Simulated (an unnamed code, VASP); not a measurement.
**Bi2Te3: VASP beside the unnamed code**

```xyz
5
Lattice="2.1930 1.2661 10.1657 -2.1930 1.2661 10.1657 0.0000 -2.5323 10.1657" Properties=species:S:1:pos:R:3 pbc="T T T"
Bi    0.0000    0.0000   12.1988
Bi    0.0000    0.0000   18.2982
Te    0.0000    0.0000    0.0000
Te    0.0000    0.0000    6.3891
Te    0.0000    0.0000   24.1079
```

Alike in both runs: task single point; functional PBE; dispersion D3(BJ); k mesh 6 × 6 × 6; occupations gaussian, width 0.1 eV; no spin polarisation.

|  | VASP | unnamed code |
| --- | --- | --- |
| version | VASP 6.6.1 | unnamed code |
| potentials or method | VASP PAW PBE potentials, release 64 (Bi_d, Te) | scalar-relativistic, plane waves, PAW |
| plane-wave cutoff (eV) | 520 | 420 |
| valence electrons in the cell | 48 | 78 |

The unnamed code gave:

- gap on the k mesh at the Fermi level (eV): 0.29
- least direct gap on the mesh (eV): 0.29
- pressure (GPa): -0.3
- traceless stress, the component that is largest in VASP (GPa): -0.13
- rms of the force components (eV/Å): 0.015

Q: What did VASP give for the same quantities?

A: gap on the k mesh at the Fermi level (eV): 0.28; least direct gap on the mesh (eV): 0.28; pressure (GPa): -0.3; traceless stress, the component that is largest in VASP (GPa): -0.13; rms of the force components (eV/Å): 0.010.

Atom by atom the forces differ by 0.006 eV/Å (rms over components). VASP's potentials hold 48 valence electrons a cell and the unnamed code's 78, so a difference there can come from the potentials and not from the codes.

Spin-orbit coupling is off throughout.

Time and hardware:

|  | VASP | unnamed code |
| --- | --- | --- |
| wall time | not given | 7.6 s |
| run on | 1 core | 2 threads |
| processor | Intel Xeon Platinum 8259CL (Skylake/Cascade Lake) | Arm Neoverse V1 |
| launch command | `mpirun -np 1 vasp_std > vasp.out` | `dft run input.yaml --threads 2 --pin off --max-ram 5120MiB --backend cpu --events-out ev --progress --plain --runs-dir out` |

Each run was timed once on a shared host, so it is rough. A time includes anything else that the run computed. The unnamed code was a development build. These times show the scale of the cost.
